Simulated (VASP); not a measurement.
# Gd (P6_3/mmc) in VASP: relaxation of cell and atoms with PBEsol

Aim: the relaxation of cell and atoms of Gd with PBEsol.

All numbers are computed with VASP 6.6.1; they aren't measurements. Logs are shortened: lines on timing, memory, paths and dates and some standing lists are left out, and cuts for length are marked.

### Step 1. The cell of the first run

It takes space group P6_3/mmc (No. 194, hexagonal). Conventional cell: a = 3.636 Å, b = 3.636 Å, c = 5.783 Å, α = 90.00°, β = 90.00°, γ = 120.00°. Gd (site symmetry -6m2) has 12 Gd at 3.57 to 3.64 Å within 4.7 Å.

### Step 2. Relaxation of cell and atoms, PBEsol, collinear spin, ferromagnetic start

Contents of INCAR:

```
SYSTEM = Gd
PREC = Accurate
ENCUT = 600
EDIFF = 1E-6
ISMEAR = -1
SIGMA = 0.02
LREAL = .FALSE.
LASPH = .TRUE.
NELM = 150
ALGO = Normal
ISIF = 3
LWAVE = .FALSE.
LCHARG = .FALSE.
ISPIN = 2
MAGMOM = 7 7
LORBIT = 11
LMAXMIX = 6
GGA = PS
IBRION = 2
NSW = 80
EDIFFG = -0.01
```

Contents of KPOINTS:

```
Automatic mesh
0
G
  7 7 4
  0 0 0
```

Contents of POSCAR:

```
Gd
1.0
    3.6360000000      0.0000000000      0.0000000000
   -1.8180000000      3.1488700000      0.0000000000
    0.0000000000      0.0000000000      5.7826000000
Gd
2
Direct
    0.3333333333      0.6666666667      0.2500000000
    0.6666666667      0.3333333333      0.7500000000
```

Potentials or basis: VASP PAW PBE potentials, release 64 (Gd).

Command:

```bash
$ cat potpaw_PBE.64/Gd/POTCAR > POTCAR
$ mpirun -np 1 vasp_std > vasp.out
```

OUTCAR:

```text
SYSTEM = Gd
   PREC = Accurate
   ENCUT = 600
   EDIFF = 1E-6
   ISMEAR = -1
   LREAL = .FALSE.
   LASPH = .TRUE.
   NELM = 150
   ISIF = 3
   ISPIN = 2
   LORBIT = 11
   GGA = PS
   IBRION = 2
   NSW = 80
   EDIFFG = -0.01

 ion  position               nearest neighbor table
   1  0.333  0.667  0.250-
   2  0.667  0.333  0.750-

  LATTYP: Found a hexagonal cell.
 ALAT       =     3.6360000000
 C/A-ratio  =     1.5903740374

  Lattice vectors:

 A1 = (   3.6360000000,   0.0000000000,   0.0000000000)
 A2 = (  -1.8180000000,   3.1488700000,   0.0000000000)
 A3 = (   0.0000000000,   0.0000000000,   5.7826000000)

Analysis of symmetry for initial positions (statically):
=====================================================================
 Subroutine PRICEL returns:
 Original cell was already a primitive cell.

 Routine SETGRP: Setting up the symmetry group for a
 hexagonal supercell.

 Subroutine GETGRP returns: Found 24 space group operations
 (whereof 12 operations were pure point group operations)
 out of a pool of 24 trial point group operations.

The static configuration has the point symmetry D_3d.
 The point group associated with its full space group is D_6h.

Analysis of symmetry for dynamics (positions and initial velocities):
=====================================================================
 Subroutine PRICEL returns:
 Original cell was already a primitive cell.

 Routine SETGRP: Setting up the symmetry group for a
 hexagonal supercell.

 Subroutine GETGRP returns: Found 24 space group operations
 (whereof 12 operations were pure point group operations)
 out of a pool of 24 trial point group operations.

The dynamic configuration has the point symmetry D_3d.
 The point group associated with its full space group is D_6h.

Analysis of structural, dynamic, and magnetic symmetry:
=====================================================================
 Subroutine PRICEL returns:
 Original cell was already a primitive cell.

 Routine SETGRP: Setting up the symmetry group for a
 hexagonal supercell.

 Subroutine GETGRP returns: Found 24 space group operations
 (whereof 12 operations were pure point group operations)
 out of a pool of 24 trial point group operations.

The overall configuration has the point symmetry D_3d.
 The point group associated with its full space group is D_6h.

 Subroutine INISYM returns: Found 24 space group operations
 (whereof 12 operations are pure point group operations),
 and found     1 'primitive' translations

----------------------------------------------------------------------------------------

                                     Primitive cell

  volume of cell :      66.2067

  direct lattice vectors                    reciprocal lattice vectors
     3.636000000  0.000000000  0.000000000     0.275027503  0.158787120  0.000000000
    -1.818000000  3.148870000  0.000000000     0.000000000  0.317574241  0.000000000
     0.000000000  0.000000000  5.782600000     0.000000000  0.000000000  0.172932591

  length of vectors
     3.636000000  3.636001413  5.782600000     0.317574364  0.317574241  0.172932591

  position of ions in fractional coordinates (direct lattice)
     0.333333333  0.666666667  0.250000000
     0.666666667  0.333333333  0.750000000

  ion indices of the primitive-cell ions
   primitive index   ion index
                 1           1
                 2           2

----------------------------------------------------------------------------------------

 KPOINTS: Automatic mesh

Automatic generation of k-mesh.
 Grid dimensions read from file:
 generate k-points for:    7    7    4

 Generating k-lattice:

  Cartesian coordinates                     Fractional coordinates (reciprocal lattice)
     0.039289643  0.022683874  0.000000000     0.142857143  0.000000000  0.000000000
     0.000000000  0.045367749  0.000000000     0.000000000  0.142857143  0.000000000
     0.000000000  0.000000000  0.043233148     0.000000000  0.000000000  0.250000000

  Length of vectors
     0.045367766  0.045367749  0.043233148

  Shift w.r.t. Gamma in fractional coordinates (k-lattice)
     0.000000000  0.000000000  0.000000000

 Subroutine IBZKPT returns following result:
 ===========================================

 Found     24 irreducible k-points:

 Following reciprocal coordinates:
            Coordinates               Weight
  0.000000  0.000000  0.000000      1.000000
  0.142857  0.000000  0.000000      6.000000
  0.285714  0.000000  0.000000      6.000000
  0.428571  0.000000  0.000000      6.000000
  0.142857  0.142857  0.000000      6.000000
  0.285714  0.142857  0.000000     12.000000
[... 16 lines left out ...]
  0.428571  0.142857  0.500000      6.000000
  0.285714  0.285714  0.500000      6.000000
   k-points           NKPTS =     24   k-points in BZ     NKDIM =     24   number of bands    NBANDS=     29
   number of dos      NEDOS =    301   number of ions     NIONS =      2
   total plane-waves  NPLWV =  43200
   dimension x,y,z NGX =    30 NGY =   30 NGZ =   48
   dimension x,y,z NGXF=    60 NGYF=   60 NGZF=   96
   ions per type =               2
   NGX,Y,Z   is equivalent  to a cutoff of  13.72, 13.72, 13.80 a.u.
   NGXF,Y,Z  is equivalent  to a cutoff of  27.43, 27.43, 27.60 a.u.
 SYSTEM =  Gd
   PREC   = accura    normal or accurate (medium, high low for compatibility)
   ISTART =      0    job   : 0-new  1-cont  2-samecut
   ICHARG =      2    charge: 1-file 2-atom 10-const
   ISPIN  =      2    spin polarized calculation?
   LNONCOLLINEAR =      F non collinear calculations
   LSORBIT =      F    spin-orbit coupling
   LASPH  =      T    aspherical Exc in radial PAW
   ENCUT  =  600.0 eV  44.10 Ry    6.64 a.u.   7.26  7.26 11.55*2*pi/ulx,y,z
   NELM   =    150;   NELMIN=  2; NELMDL= -5     # of ELM steps
   EDIFF  = 0.1E-05   stopping-criterion for ELM
   LREAL  =      F    real-space projection
   EDIFFG = -.1E-01   stopping-criterion for IOM
   NSW    =     80    number of steps for IOM
   IBRION =      2    ionic relax: 0-MD 1-quasi-New 2-CG
   NFREE  =      1    steps in history (QN), initial steepest desc. (CG)
   ISIF   =      3    stress and relaxation
   ISYM   =      2    0-nonsym 1-usesym 2-fastsym
   POTIM  = 0.5000    time-step for ionic-motion
   TEBEG  =    0.0;   TEEND  =   0.0 temperature during run
   PSTRESS=    0.0 pullay stress
   NELECT =      36.0000    total number of electrons
   NUPDOWN=      -1.0000    fix difference up-down
   EMIN   =  10.00;   EMAX   =-10.00  energy-range for DOS
   EFERMI =   0.00;   METHOD = LEGACY
   ISMEAR =    -1;   SIGMA  =   0.02  broadening in eV -4-tet -1-fermi 0-gaus
   EFERMI_NEDOS =   21; number of points for ismear=-14 and -15
   IALGO  =     38    algorithm
   IMIX   =      4    mixing-type and parameters
     AMIX     =   0.40;   BMIX     =  1.00
     AMIX_MAG =   1.60;   BMIX_MAG =  1.00
  volume/ion in A,a.u.               =      33.10       223.39
  Fermi-wavevector in a.u.,A,eV,Ry     =   1.336211  2.525073 24.292660  1.785460
  Thomas-Fermi vector in A             =   2.464855
   LORBIT       =     11    0 simple, 1 ext, 2 COOP (PROOUT), +10 PAW based schemes
   GGA     = PS    functional components
   LHFCALC =     F    Hartree Fock is set to
   AEXX    =    0.0000 exact exchange contribution
   IVDW    =     0    specifies the selected vdW correction
   LEPSILON=     F    determine dielectric tensor
   LRPA    =     F    only Hartree local field effects (RPA)
 conjugate gradient relaxation of ions
 spin polarized calculation
  energy-cutoff  :      600.00
  volume of cell :       66.21
 maximum number of plane-waves:      2231
 NGX is ok and might be reduce to    30

--------------------------------------- Ionic step        1  -------------------------------------------

 number of electron      35.9999994 magnetization      15.3695969

 Free energy of the ion-electron system (eV)
  ---------------------------------------------------
  ext. energy  EPLUGINS =         0.00000000
  ---------------------------------------------------
  free energy    TOTEN  =       -24.04891079 eV

  energy without entropy =      -24.04399659  energy(sigma->0) =      -24.04645369

 E-fermi :   2.8134     XC(G=0): -10.1045

 val. band max:        2.7858743296   @ k =   0.2857   0.0000   0.2500
 cond. band min:       2.8169156272   @ k =   0.1429   0.1429   0.2500
 fundamental gap:      0.0310412976
 Fermi energy:         2.8134230938

 spin component 1

 k-point     1 :       0.0000    0.0000    0.0000
  band No.  band energies     occupation
      1     -42.4546      1.00000
      2     -42.3850      1.00000
      3     -20.2109      1.00000
      4     -19.5915      1.00000
      5     -19.5915      1.00000
      6     -19.4844      1.00000
[... 757 lines left out ...]
     28       3.0087      0.00006
     29       5.1307      0.00000
 Fermi energy:         2.8134230938

 spin component 2

 k-point     1 :       0.0000    0.0000    0.0000
  band No.  band energies     occupation
      1     -39.2276      1.00000
      2     -39.1405      1.00000
      3     -17.9357      1.00000
      4     -17.1816      1.00000
      5     -17.1816      1.00000
      6     -17.0555      1.00000
[... 934 lines left out ...]
  energy  without entropy=      -24.0676135841  energy(sigma->0) =      -24.06977550

--------------------------------------- Ionic step        6  -------------------------------------------

 number of electron      36.0000004 magnetization      15.2636202

 Free energy of the ion-electron system (eV)
  ---------------------------------------------------
  ext. energy  EPLUGINS =         0.00000000
  ---------------------------------------------------
  free energy    TOTEN  =       -24.07193529 eV

  energy without entropy =      -24.06774581  energy(sigma->0) =      -24.06984055

 E-fermi :   3.0977     XC(G=0): -10.3799

 val. band max:        3.0796568441   @ k =   0.1429   0.1429   0.2500
 cond. band min:       3.1019746494   @ k =   0.4286   0.0000   0.0000
 fundamental gap:      0.0223178054
 Fermi energy:         3.0977307017

 spin component 1

 k-point     1 :       0.0000    0.0000    0.0000
  band No.  band energies     occupation
      1     -42.0612      1.00000
      2     -41.9698      1.00000
      3     -19.9092      1.00000
      4     -19.1609      1.00000
      5     -19.1609      1.00000
      6     -19.0309      1.00000
[... 757 lines left out ...]
     28       3.3990      0.00000
     29       5.5430      0.00000
 Fermi energy:         3.0977307017

 spin component 2

 k-point     1 :       0.0000    0.0000    0.0000
  band No.  band energies     occupation
      1     -38.8448      1.00000
      2     -38.7308      1.00000
      3     -17.6667      1.00000
      4     -16.7548      1.00000
      5     -16.7548      1.00000
      6     -16.6024      1.00000
[... 786 lines left out ...]
  FREE ENERGIE OF THE ION-ELECTRON SYSTEM (eV)
  ---------------------------------------------------
  free  energy   TOTEN  =       -24.0719352852 eV

  energy  without entropy=      -24.0677458100  energy(sigma->0) =      -24.06984055

 reached required accuracy - stopping structural energy minimisation

 total charge

# of ion       s       p       d       f       tot
--------------------------------------------------
    1        2.076   5.544   0.611   6.972  15.203
    2        2.076   5.544   0.611   6.972  15.203
--------------------------------------------------
tot          4.152  11.088   1.222  13.944  30.406

 magnetization (x)

# of ion       s       p       d       f       tot
--------------------------------------------------
    1        0.006  -0.041   0.224   6.823   7.012
    2        0.006  -0.041   0.224   6.823   7.012
--------------------------------------------------
tot          0.011  -0.082   0.449  13.646  14.024
```

Wall time 12 min (1 thread of Intel Xeon Platinum 8488C (Sapphire Rapids), shared host); peak memory 0.32 GiB.

Results:

```
Free energy                                           : -24.0719 eV
Relaxed volume                                        : 31.17 Å³/atom
Relaxed cell                                          : a = 3.567 Å, b = 3.567 Å, c = 5.658 Å, α = 90.00°, β = 90.00°, γ = 120.00°
Space group after relaxing (to 0.1 Å)                 : P6_3/mmc (No. 194)
Energy gained by relaxing                             : 11.5 meV/atom
Ionic steps                                           : 6
Pressure after relaxing                               : 0.0 GPa
Net moment                                            : 15.26 μB per cell
Site moments                                          : Gd +7.01 μB
Valence electrons inside the program's atomic spheres : Gd 15.20
```

The path:
```tsv
step	energy change (eV)	largest force (eV/Å)	pressure (GPa)	volume (Å³)
1	0.0000	0.0000	-2.04	66.21
2	-0.0230	0.0000	0.11	62.26
3	-0.0230	0.0000	-0.14	62.48
4	-0.0230	0.0000	0.00	62.35
5	-0.0230	0.0000	0.01	62.35
6	-0.0230	0.0000	0.02	62.34
```

Final structure:
```xyz
2
Lattice="3.5671 0.0000 0.0000 -1.7835 3.0892 0.0000 0.0000 0.0000 5.6577" Properties=species:S:1:pos:R:3 pbc="T T T"
Gd    0.0000    2.0594    1.4144
Gd    1.7835    1.0297    4.2433
```

Levels at points of the mesh, in eV from the Fermi level:
Spin up:
```csv
k point,band 23,band 24,band 25,band 26,band 27,band 28,band 29
"(0.00, 0.00, 0.00)",-4.59,-2.57,1.32,1.36,1.36,1.57,2.05
"(0.00, 0.00, 0.50)",-3.58,-3.58,0.54,0.54,1.26,1.26,1.26
```
Spin down:
```
           k point  band 7  band 8  band 9  band 10  band 11  band 12  band 13  band 14
(0.00, 0.00, 0.00)  -19.70  -19.69   -4.23    -1.55     0.37     0.41     0.48     0.54
(0.00, 0.00, 0.50)  -19.78  -19.78   -2.59    -2.59     0.27     0.27     0.51     0.51
```

Caveat: the PAW data sets were made with another functional, which shifts forces and pressure a little; spin-orbit coupling is left out, which moves the levels of the heavy elements; semilocal functionals describe open f shells poorly, which spoils levels, moments and volumes.
